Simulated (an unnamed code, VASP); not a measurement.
Two plane-wave programs on Ni

INCAR

```
SYSTEM = Ni
PREC     = Accurate       ! precision mode
ENCUT    = 600            ! plane-wave cutoff, eV
EDIFF    = 1E-6           ! SCF threshold, eV
ISMEAR   = -1             ! smearing method
SIGMA    = 0.1            ! smearing width, eV
LREAL    = .FALSE.        ! projectors in reciprocal space
LASPH    = .TRUE.         ! aspherical terms in the spheres
NELM     = 120            ! most SCF steps
ALGO     = Normal         ! electronic algorithm
ISIF     = 2              ! what is computed and relaxed
LWAVE    = .FALSE.        ! write WAVECAR
LCHARG   = .FALSE.        ! write CHGCAR
NBANDS   = 17             ! bands
GGA_COMPAT= .FALSE.
```

File KPOINTS:

```
regular mesh
0
G
  17 17 17
  0 0 0
```

File POSCAR:

```
Ni
1.0
   -2.8689711766      2.8693822402      1.1841905167
    2.8693822402     -2.8689711766      1.1841905167
    1.4922226764      1.4922226764     -1.1834376530
Ni
2
Direct
    0.0000233866      0.9999766134      1.0000000000
    0.7499766134      0.2500233866      0.5000000000
```

Input for the unnamed code:

```yaml
crystal:
  lattice:
    - [-2.8689711766, 2.8693822402, 1.1841905167]
    - [2.8693822402, -2.8689711766, 1.1841905167]
    - [1.4922226764, 1.4922226764, -1.183437653]
  atoms:
    - { symbol: Ni, position: [2.33866e-05, 0.9999766134, 1.0] }
    - { symbol: Ni, position: [0.7499766134, 0.2500233866, 0.5] }
hamiltonian:
  xc: lda
  pseudopotentials:
    kind: paw
    paw:
      Ni: "pseudopotentials/Ni.paw"
basis:
  ecutwfc: 420
  fft_grid_basis: typed
kpoints:
  mp_grid: { grid: [17, 17, 17], shift: [0, 0, 0] }
magnetization:
  spin_polarized: false
scf:
  occupations: { method: fermi_dirac, width: 0.1 }
  lower_state_search: "off"
output:
  stress: true
```

Alike in both runs: task single point; functional LDA; k mesh 17 × 17 × 17; occupations fermi-dirac, width 0.1 eV; no spin polarisation.

```csv
,VASP,unnamed code
version,VASP 6.6.1,unnamed code
potentials or method,"VASP PAW LDA potentials, release 64 (Ni)","plane waves (420 eV) with PAW, scalar-relativistic"
plane-wave cutoff (eV),600,420
valence electrons in the cell,20,36
```

|  | VASP | unnamed code | unnamed code less VASP |
| --- | --- | --- | --- |
| pressure (GPa) | -0.1 | 0.0 | +0.16 |
| traceless stress, the component that is largest in VASP (GPa) | 0.12 | 0.03 | -0.094 |

The unnamed code warns that its potentials were made for another functional, while VASP's fit it. LDA's correlation is that of Perdew and Zunger in VASP and of Perdew and Wang (1992) in the unnamed code. VASP's potentials hold 20 valence electrons a cell and the unnamed code's 36, so a difference there can come from the potentials and not from the codes.
